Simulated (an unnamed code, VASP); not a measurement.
**One calculation of Ga4As3P, two programs**

File INCAR:

```
  PREC = Accurate
  ENCUT = 600
  EDIFF = 1E-6
  ISMEAR = 0
  SIGMA = 0.1
  LREAL = False
  LASPH = True
  NELM = 60
  ALGO = Normal
  ISIF = 3
  LWAVE = False
  LCHARG = False
  GGA = PE
  IBRION = 2
  NSW = 90
  EDIFFG = -0.04
```

File KPOINTS:

```
regular mesh
0
Gamma
  4 4 2
```

Contents of POSCAR:

```
Ga4As3P
1.0
    3.8849205900      0.0000000000      0.0000000000
    0.0000000000      3.8849205900      0.0000000000
    0.0000000000      0.0000000000     10.9882147800
Ga P As
4 1 3
Direct
    0.5000000000      0.0000000000      0.6250000000
    0.0000000000      0.5000000000      0.8750000000
    0.5000000000      0.0000000000      0.1250000000
    0.0000000000      0.5000000000      0.3750000000
    0.0000000000      0.0000000000      0.5000000000
    0.0000000000      0.0000000000      0.0000000000
    0.5000000000      0.5000000000      0.2500000000
    0.5000000000      0.5000000000      0.7500000000
```

Input for the unnamed code:

```yaml
crystal:
  lattice:
    - [3.88492059, 0.0, 0.0]
    - [0.0, 3.88492059, 0.0]
    - [0.0, 0.0, 10.98821478]
  atoms:
    - { symbol: Ga, position: [0.5, 0.0, 0.625] }
    - { symbol: Ga, position: [0.0, 0.5, 0.875] }
    - { symbol: Ga, position: [0.5, 0.0, 0.125] }
    - { symbol: Ga, position: [0.0, 0.5, 0.375] }
    - { symbol: P, position: [0.0, 0.0, 0.5] }
    - { symbol: As, position: [0.0, 0.0, 0.0] }
    - { symbol: As, position: [0.5, 0.5, 0.25] }
    - { symbol: As, position: [0.5, 0.5, 0.75] }
basis:
  ecutwfc: 420
kpoints:
  mp_grid: { grid: [4, 4, 2] }
hamiltonian:
  xc: pbe
scf:
  occupations: { method: gaussian, width: 0.1 }
  lower_state_search: "off"
output:
  forces: true
  stress: true
  eigenvalues: true
relax:
  adjacent_minimum: "off"
  f_tol: 0.04
  max_steps: 70
  cell: { stress_tol: 0.4 }
```

Alike in both runs: task relaxation of cell and atoms; functional PBE; k mesh 4 × 4 × 2; occupations gaussian, width 0.1 eV; no spin polarisation.

|  | VASP | unnamed code |
| --- | --- | --- |
| version | VASP 6.6.1 | unnamed code |
| potentials or method | VASP PAW PBE potentials, release 64 (Ga_d, P, As) | scalar-relativistic, plane waves, PAW |
| plane-wave cutoff (eV) | 600 | 420 |
| valence electrons in the cell | 72 | 102 |

VASP gave:

* gap on the k mesh at the Fermi level, each at its own relaxed structure (eV): 0.44
* relaxed volume (Å³/atom): 22.97
* relaxed length of the cell vector where the two differ most in proportion (Å): 4.044

Q: What did the unnamed code give for the same quantities?

A: gap on the k mesh at the Fermi level, each at its own relaxed structure (eV): 0.47; relaxed volume (Å³/atom): 22.92; relaxed length of the cell vector where the two differ most in proportion (Å): 4.036.

VASP's potentials hold 72 valence electrons a cell and the unnamed code's 102, so a difference there can come from the potentials and not from the codes.

Run times:

|  | unnamed code | VASP |
| --- | --- | --- |
| wall time | 14 s | not given |
| run on | 1 thread | 1 core |
| processor | AMD EPYC 9R45 (Zen 5) | Intel Xeon 6975P-C (Granite Rapids) |
| launch command | `dft run input.yaml --threads 1 --pin off --max-ram 2560MiB --backend cpu --events-out ev --progress --plain --runs-dir out` | `mpirun -np 1 vasp_std > vasp.out` |

Each time is that of a single run on a shared host, so it is rough. The unnamed code's time covers its whole relaxation, of 4 steps. The unnamed code was a development build. These times show the scale of the cost.
